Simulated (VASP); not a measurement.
## MgSe: single point with PBE

Crystal: MgSe.

```
CELL_PARAMETERS angstrom
4.22147 0.00000 0.00000
-2.11073 3.65590 0.00000
0.00000 0.00000 6.81672
ATOMIC_POSITIONS crystal
Mg 0.66667 0.33333 0.49831
Mg 0.33333 0.66667 0.99831
Se 0.66667 0.33333 0.87669
Se 0.33333 0.66667 0.37669
```

```
Program                : VASP 6.6.1
Task                   : single point
Functional             : PBE
Potentials or basis    : VASP PAW PBE potentials, release 64 (Mg, Se)
Cutoff                 : 600 eV
k mesh                 : 12 × 12 × 6
Occupations            : gaussian, width 0.05 eV
Spin                   : no spin polarisation
Dipole correction      : no
Further INCAR settings : ALGO = Normal; EDIFF = 1e-06; NBANDS = 16
```

```json
{"Pressure": "1.1 GPa", "Largest force": "0.010 eV/Å", "Band gap on the k mesh": "2.66 eV, direct"}
```

Forces in eV/Å, atoms in the order of the input:
```
Mg   0.000  0.000 -0.010
Mg   0.000  0.000 -0.010
Se   0.000  0.000  0.010
Se   0.000  0.000  0.010
```

Levels at points of the mesh, in eV from the valence-band top:
```tsv
k point	band 5	band 6	band 7	band 8	band 9	band 10	band 11	band 12
(0.00, 0.00, 0.00)	-0.50	-0.06	-0.06	0.00	2.66	3.92	6.80	6.80
(0.50, 0.00, 0.00)	-1.92	-1.21	-0.95	-0.43	4.18	4.68	5.16	6.87
(0.00, 0.00, 0.50)	-0.29	-0.29	-0.29	-0.29	4.18	4.18	6.98	6.98
(0.50, 0.00, 0.50)	-0.86	-0.86	-0.84	-0.84	4.06	4.06	5.58	5.58
```

It took 3.9 min on 1 thread of Intel Xeon 8259CL, on a shared host, peak memory 0.34 GiB.

A k mesh can miss the band edges. Expect the measured gap to be larger: semilocal functionals such as PBE lack the derivative discontinuity.
